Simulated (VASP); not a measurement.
Here is a VASP 6.6.1 calculation.

INCAR

```
SYSTEM = Mg2BeS3
PREC = Accurate ; ENCUT = 600
EDIFF = 1E-6 ; ISMEAR = -1
SIGMA = 0.05 ; LREAL = .False.
LASPH = .True. ; NELM = 120
ALGO = Normal ; ISIF = 2
LWAVE = .False. ; LCHARG = .False.
GGA = PS ; NBANDS = 21
GGA_COMPAT = .False.
```

KPOINTS

```
regular mesh
0
Gamma
  6 6 4
  0 0 0
```

Contents of POSCAR:

```
Mg2BeS3
1.0
    6.6098928048     -2.6292256351      1.8649034545
    6.2307920516      0.8546393575      1.4366791160
   -4.5802218225      0.0104232983      4.1377465884
Mg Be S
2 1 3
Direct
    0.6163440187      0.5540803671      0.8615455260
    0.6162111613      0.3014047027      0.1932331906
    0.1163193148      0.2054294427      0.5677317720
    1.1162075294      0.8343741971      0.5024952729
    0.6163049535      0.8895664788      0.7746511342
    0.1163478309      0.0808993400      0.1663521543
```

Potentials or basis: VASP PAW PBE potentials, release 64 (Mg, Be, S).

Launch:

```sh
$ cat potpaw_PBE.64/Mg/POTCAR potpaw_PBE.64/Be/POTCAR potpaw_PBE.64/S/POTCAR > POTCAR
$ mpirun -np 1 vasp_std > vasp.out
```

(1) What does it give for the largest force?

(2) Predict the band gap on the k mesh.

(3) What does it give for the pressure?

Answers

(1) 0.017 eV/Å.

(2) 2.70 eV (least direct gap 3.03 eV).

(3) 0.0 GPa.

Caveat: the PAW data sets were made with another functional, which shifts forces and pressure a little.

The PBEsol single point behind this (6 atoms in its input) needed 9.1 min on one MPI rank of virtual AMD Turin. The host was shared with other jobs.
